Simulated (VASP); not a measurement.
# HfZrTe2Se2 in VASP: a series of runs

HfZrTe2Se2 is run at these levels: PBE+D3(BJ); tasks: single point.

Everything below comes from runs of VASP 6.6.1. Logs are shortened: lines on timing, memory, paths and dates and some standing lists are left out, and cuts for length are marked.

**1. The cell of the first run**

The cell holds a slab with vacuum, 6 atoms: a = 3.810 Å, b = 3.810 Å, c = 24.397 Å, α = 90.00°, β = 90.00°, γ = 120.00°.

**2. Single point, PBE+D3(BJ) (layers slid over each other)**

Input file INCAR:

```
PREC     = Accurate       # precision mode
ENCUT    = 400            # plane-wave cutoff, eV
EDIFF    = 1E-6           # SCF threshold, eV
ISMEAR   = 0              # smearing method
SIGMA    = 0.05           # smearing width, eV
LREAL    = False          # projectors in reciprocal space
LASPH    = True           # aspherical terms in the spheres
NELM     = 120            # most SCF steps
ALGO     = Normal         # electronic algorithm
ISIF     = 2              # what is computed and relaxed
LWAVE    = False          # write WAVECAR
LCHARG   = False          # write CHGCAR
LDIPOL   = True         
IDIPOL   = 3            
DIPOL    = 0.5 0.5 0.399
GGA      = PE             # functional
IVDW     = 12             # dispersion correction
NBANDS   = 32             # bands
GGA_COMPAT= False        
NELMDL   = -8
```

Input file KPOINTS:

```
Automatic mesh
0
Gamma
  9 9 1
```

Input file POSCAR:

```
HfZrTe2Se2
1.0
    3.8100756912      0.0000000000      0.0000000000
   -1.9050378456      3.2996223389      0.0000000000
    0.0000000000      0.0000000000     24.3967317240
Zr Se Hf Te
1 2 1 2
Direct
    0.0000000000      0.0000000000      0.2497794802
    0.3333333333      0.6666666667      0.3151080246
    0.6666666667      0.3333333333      0.1844509359
    0.1666666667      0.6666666667      0.5477032327
    0.5000000000      1.3333333333      0.6237200907
    0.5000000000      1.3333333333      0.4716863746
```

Potentials or basis: VASP PAW PBE potentials, release 64 (Zr_sv, Se, Hf_pv, Te).

Started as:

```sh
$ cat potpaw_PBE.64/Zr_sv/POTCAR potpaw_PBE.64/Se/POTCAR potpaw_PBE.64/Hf_pv/POTCAR potpaw_PBE.64/Te/POTCAR > POTCAR
$ mpirun -np 1 vasp_std > vasp.out
```

OUTCAR:

```text
PREC = Accurate
   ENCUT = 400
   EDIFF = 1E-6
   ISMEAR = 0
   LREAL = False
   LASPH = True
   NELM = 120
   ISIF = 2
   GGA = PE
   IVDW = 12
   NELMDL = -8
 IVDW          = 12

 ion  position               nearest neighbor table
   1  0.000  0.000  0.250-   3 2.72   3 2.72   3 2.72   2 2.72   2 2.72   2 2.72
   2  0.333  0.667  0.315-   1 2.72   1 2.72   1 2.72
   3  0.667  0.333  0.184-   1 2.72   1 2.72   1 2.72
   4  0.167  0.667  0.548-   5 2.88   5 2.88   5 2.88   6 2.88   6 2.88   6 2.88
   5  0.500  0.333  0.624-   4 2.88   4 2.88   4 2.88
   6  0.500  0.333  0.472-   4 2.88   4 2.88   4 2.88

  LATTYP: Found a hexagonal cell.
 ALAT       =     3.8100756912
 C/A-ratio  =     6.4032144507

  Lattice vectors:

 A1 = (   3.8100756912,   0.0000000000,   0.0000000000)
 A2 = (  -1.9050378456,   3.2996223389,   0.0000000000)
 A3 = (   0.0000000000,   0.0000000000,  24.3967317240)

Analysis of symmetry for initial positions (statically):
=====================================================================
 Subroutine PRICEL returns:
 Original cell was already a primitive cell.

 Routine SETGRP: Setting up the symmetry group for a
 hexagonal supercell.

 Subroutine GETGRP returns: Found  1 space group operations
 (whereof  1 operations were pure point group operations)
 out of a pool of 24 trial point group operations.

The static configuration has the point symmetry C_1 .

Analysis of symmetry for dynamics (positions and initial velocities):
=====================================================================
 Subroutine PRICEL returns:
 Original cell was already a primitive cell.

 Routine SETGRP: Setting up the symmetry group for a
 hexagonal supercell.

 Subroutine GETGRP returns: Found  1 space group operations
 (whereof  1 operations were pure point group operations)
 out of a pool of 24 trial point group operations.

The dynamic configuration has the point symmetry C_1 .

 Subroutine INISYM returns: Found  1 space group operations
 (whereof  1 operations are pure point group operations),
 and found     1 'primitive' translations

----------------------------------------------------------------------------------------

                                     Primitive cell

  volume of cell :     306.7111

  direct lattice vectors                    reciprocal lattice vectors
     3.810075691  0.000000000  0.000000000     0.262461977  0.151532493  0.000000000
[... 104 lines left out ...]
   PSTRESS=    0.0 pullay stress
   NELECT =      46.0000    total number of electrons
   NUPDOWN=      -1.0000    fix difference up-down
   EMIN   =  10.00;   EMAX   =-10.00  energy-range for DOS
   EFERMI =   0.00;   METHOD = LEGACY
   ISMEAR =     0;   SIGMA  =   0.05  broadening in eV -4-tet -1-fermi 0-gaus
   EFERMI_NEDOS =   21; number of points for ismear=-14 and -15
   IALGO  =     38    algorithm
   IMIX   =      4    mixing-type and parameters
     AMIX     =   0.40;   BMIX     =  1.00
     AMIX_MAG =   1.60;   BMIX_MAG =  1.00
  volume/ion in A,a.u.               =      51.12       344.96
  Fermi-wavevector in a.u.,A,eV,Ry     =   0.869796  1.643677 10.293430  0.756546
  Thomas-Fermi vector in A             =   1.988670
   LORBIT       =      0    0 simple, 1 ext, 2 COOP (PROOUT), +10 PAW based schemes
   GGA     = PE    functional components
   LHFCALC =     F    Hartree Fock is set to
   AEXX    =    0.0000 exact exchange contribution
   IVDW    =    12    specifies the selected vdW correction
   LEPSILON=     F    determine dielectric tensor
   LRPA    =     F    only Hartree local field effects (RPA)
 non-spin polarized calculation
 Gauss-broadening in eV      SIGMA  =   0.05
  energy-cutoff  :      400.00
  volume of cell :      306.71
 maximum number of plane-waves:      5600
 NGX is ok and might be reduce to    28
   NGX = 13   NGY = 13   NGZ = 79

 dipolmoment           0.000000      0.000000      0.002256 electrons x Angstroem

 number of electron      45.9999999 magnetization

 dipolmoment           0.000000      0.000000     -0.007455 electrons x Angstroem

 Free energy of the ion-electron system (eV)
  ---------------------------------------------------
  ext. energy  EPLUGINS =         0.00000000
  ---------------------------------------------------
  free energy    TOTEN  =       -37.83004610 eV

  energy without entropy =      -37.82943986  energy(sigma->0) =      -37.82974298

 E-fermi :   0.2570     XC(G=0):  -5.6812

 val. band max:        0.2085697496   @ k =   0.0000   0.0000   0.0000
 cond. band min:       0.3216143582   @ k =   0.4444   0.0000   0.0000
 fundamental gap:      0.1130446085
 Fermi energy:         0.2569742203

 k-point     1 :       0.0000    0.0000    0.0000
  band No.  band energies     occupation
      1     -49.5749      2.00000
      2     -30.7382      2.00000
      3     -30.7377      2.00000
      4     -30.6700      2.00000
      5     -27.5987      2.00000
      6     -27.5000      2.00000
[... 829 lines left out ...]
     31       4.0912      0.00000
     32       4.7244      0.00000

 [... further k-points ...]

------------------------ aborting loop because EDIFF is reached ----------------------------------------

 vacuum level on the upper side and lower side of the slab       (xc-potential included)        -0.203        -0.103

 Edisp (eV)   -1.97523

 E8    (eV) :    -0.9476

  FORCE on cell =-STRESS in cart. coord.  units (eV):
  Direction    XX          YY          ZZ          XY          YZ          ZX
  --------------------------------------------------------------------------------------
  -------------------------------------------------------------------------------------
  Total      -0.41646    -0.41332    -0.91674    -0.00623    -0.01641     0.04616
  in kB      -2.17545    -2.15909    -4.78881    -0.03256    -0.08572     0.24113
  external pressure =       -3.04 kB  Pullay stress =        0.00 kB

 VOLUME and BASIS-vectors are now :
 -----------------------------------------------------------------------------
  energy-cutoff  :      400.00
  volume of cell :      306.71
      direct lattice vectors                 reciprocal lattice vectors
     3.810075691  0.000000000  0.000000000     0.262461977  0.151532493  0.000000000
    -1.905037846  3.299622339  0.000000000     0.000000000  0.303064987  0.000000000
     0.000000000  0.000000000 24.396731724     0.000000000  0.000000000  0.040989097

 POSITION                                       TOTAL-FORCE (eV/Angst)
 -----------------------------------------------------------------------------------
      0.00000      0.00000      6.09380         0.001067      0.000828      0.036626
     -0.00000      2.19975      7.68761        -0.006284      0.001699     -0.127965
      1.90504      1.09987      4.50000        -0.003970      0.001129      0.232762
     -0.63501      2.19975     13.36217         0.001561     -0.001086     -0.045796
      1.27003      1.09987     15.21673        -0.000591      0.001247      0.161184
      1.27003      1.09987     11.50761         0.008216     -0.003817     -0.256812
 -----------------------------------------------------------------------------------
    total drift:                                0.000118      0.000031     -0.000222

  FREE ENERGIE OF THE ION-ELECTRON SYSTEM (eV)
  ---------------------------------------------------
  free  energy   TOTEN  =       -39.8052784026 eV

  energy  without entropy=      -39.8046721615  energy(sigma->0) =      -39.80497528

 vacuum level on the upper side and lower side of the slab         5.299         5.404
```

OSZICAR:

```text
N       E                     dE             d eps       ncg     rms          rms(c)
DAV:   1     0.273053428013E+03    0.27305E+03   -0.17896E+04  3072   0.955E+02
DAV:   2    -0.135836196540E+02   -0.28664E+03   -0.27774E+03  3392   0.238E+02
DAV:   3    -0.389583731029E+02   -0.25375E+02   -0.25035E+02  3936   0.614E+01
[... 18 lines left out ...]
DAV:  22    -0.378300058802E+02   -0.38314E-04   -0.91944E-07  2344   0.300E-03    0.211E-03
DAV:  23    -0.378300349082E+02   -0.29028E-04   -0.83627E-07  2328   0.222E-03    0.285E-03
DAV:  24    -0.378300412686E+02   -0.63604E-05   -0.12324E-07  2160   0.109E-03    0.175E-03
DAV:  25    -0.378300459217E+02   -0.46530E-05   -0.23598E-07  2208   0.139E-03    0.335E-04
DAV:  26    -0.378300461025E+02   -0.18078E-06   -0.32140E-08  2136   0.594E-04
   1 F= -.39805278E+02 E0= -.39804975E+02  d E =-.606241E-03
```

stdout:

```text
POSCAR found type information on POSCAR ZrSeHfTe
 POSCAR found :  4 types and       6 ions
 scaLAPACK will be used
 LDA part: xc-table for (Slater+PW92), standard interpolation
 POSCAR, INCAR and KPOINTS ok, starting setup
 FFT: planning ... GRIDC
 FFT: planning ... GRID_SOFT
 FFT: planning ... GRID
 WAVECAR not read
 entering main loop
```

It took 16 min on 1 thread of Intel Xeon 8259CL, shared host; peak memory 0.57 GiB.

What came out:

* Free energy: -39.8053 eV
* Largest force: 0.257 eV/Å
* Band gap on the k mesh: 0.11 eV (least direct gap 0.53 eV)
* Dispersion energy per atom: -0.329 eV

Forces in eV/Å, atoms in the order of the input:
```
Zr   0.001  0.001  0.037
Se  -0.006  0.002 -0.128
Se  -0.004  0.001  0.233
Hf   0.002 -0.001 -0.046
Te  -0.001  0.001  0.161
Te   0.008 -0.004 -0.257
```

Levels at points of the mesh, in eV from the valence-band top:
| k point | band 19 | band 20 | band 21 | band 22 | band 23 | band 24 | band 25 | band 26 | band 27 | band 28 |
| --- | --- | --- | --- | --- | --- | --- | --- | --- | --- | --- |
| (0.00, 0.00, 0.00) | -0.86 | -0.30 | -0.30 | 0.00 | 0.00 | 0.84 | 0.84 | 1.20 | 1.49 | 3.40 |

Caveat: the cell differs from its parent crystal (layers slid over each other); spin-orbit coupling is left out, which moves the levels of the heavy elements.

(Continued in part 2 of 2.)
